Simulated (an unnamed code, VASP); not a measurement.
**Te2W: VASP beside the unnamed code**

The input INCAR:

```
SYSTEM = Te2W
PREC = Accurate
ENCUT = 400
EDIFF = 1E-6
ISMEAR = 0
SIGMA = 0.04
LREAL = .False.
LASPH = .True.
NELM = 120
ALGO = Normal
ISIF = 2
LWAVE = .False.
LCHARG = .True.
LDIPOL = .True.
IDIPOL = 3
DIPOL = 0.5 0.5 0.406
GGA = PS
IVDW = 12
LELF = .True.
LVHAR = .True.
LVACPOTAV = .True.
NBANDS = 20
GGA_COMPAT = .False.
NELMDL = -8
```

Contents of KPOINTS:

```
regular mesh
0
Gamma
  12 12 1
  0 0 0
```

File POSCAR:

```
Te2W
1.0
    3.4842955108      0.0000000000      0.0000000000
   -1.7421477554      3.0174884267      0.0000000000
    0.0000000000      0.0000000000     23.2400000000
Te W
2 1
Direct
    0.6666666667      0.3333333333      0.3284881088
    0.6666666667      0.3333333333      0.4843522002
    0.3333333333      0.6666666667      0.4062171800
```

Input for the unnamed code:

```yaml
crystal:
  lattice:
    - [3.4842955108, 0.0, 0.0]
    - [-1.7421477554, 3.0174884267, 0.0]
    - [0.0, 0.0, 23.24]
  atoms:
    - { symbol: Te, position: [0.6666666667, 0.3333333333, 0.3284881088] }
    - { symbol: W, position: [0.3333333333, 0.6666666667, 0.40621718] }
    - { symbol: Te, position: [0.6666666667, 0.3333333333, 0.4843522002] }
basis:
  ecutwfc: 420
kpoints:
  mp_grid: { grid: [12, 12, 1] }
hamiltonian:
  xc: pbesol
  dispersion: d3bj
  pseudopotentials: { kind: paw, paw: { folder: soft_1 } }
scf:
  occupations: { method: gaussian, width: 0.04 }
  n_extra_bands: 7
  max_iter: 160
output:
  forces: true
  eigenvalues: true
  write_density: true
  write_potential: true
  elf: true
  volumetric_format: npy
efield:
  axis: 3
  dipole_correction: true
```

Alike in both runs: task single point; functional PBEsol; dispersion D3(BJ); k mesh 12 × 12 × 1; occupations gaussian, width 0.04 eV; no spin polarisation.

|  | VASP | unnamed code |
| --- | --- | --- |
| version | VASP 6.6.1 | unnamed code |
| potentials or method | VASP PAW PBE potentials, release 64 (Te, W_sv), cutoff 400 eV | scalar-relativistic, plane waves, PAW |
| valence electrons in the cell | 26 | 46 |

VASP gave:

| Item | Value |
| --- | --- |
| gap on the k mesh at the Fermi level (eV) | 1.23 |
| least direct gap on the mesh (eV) | 1.23 |
| rms of the force components (eV/Å) | 0.048 |

Q: Which values does the unnamed code return?

A: gap on the k mesh at the Fermi level (eV): 1.24; least direct gap on the mesh (eV): 1.24; rms of the force components (eV/Å): 0.048.

VASP's potentials were made for PBE, not for PBEsol, and the unnamed code warns of the same on its side. VASP's potentials hold 26 valence electrons a cell and the unnamed code's 46, so a difference there can come from the potentials and not from the codes. The unnamed code's warnings: xc potential rough in thin density.

Spin-orbit coupling is off throughout.

Cost of the runs:

- unnamed code: 4.5 s of wall time on 2 threads of an Intel Xeon 6975P-C (Granite Rapids), started by `dft run input.yaml --threads 2 --pin off --max-ram 5120MiB --backend cpu --events-out ev --progress --plain --runs-dir out`.

Each run was timed once on a host shared with other jobs, which can slow it. A time includes anything else that the run computed. The unnamed code was a development build.
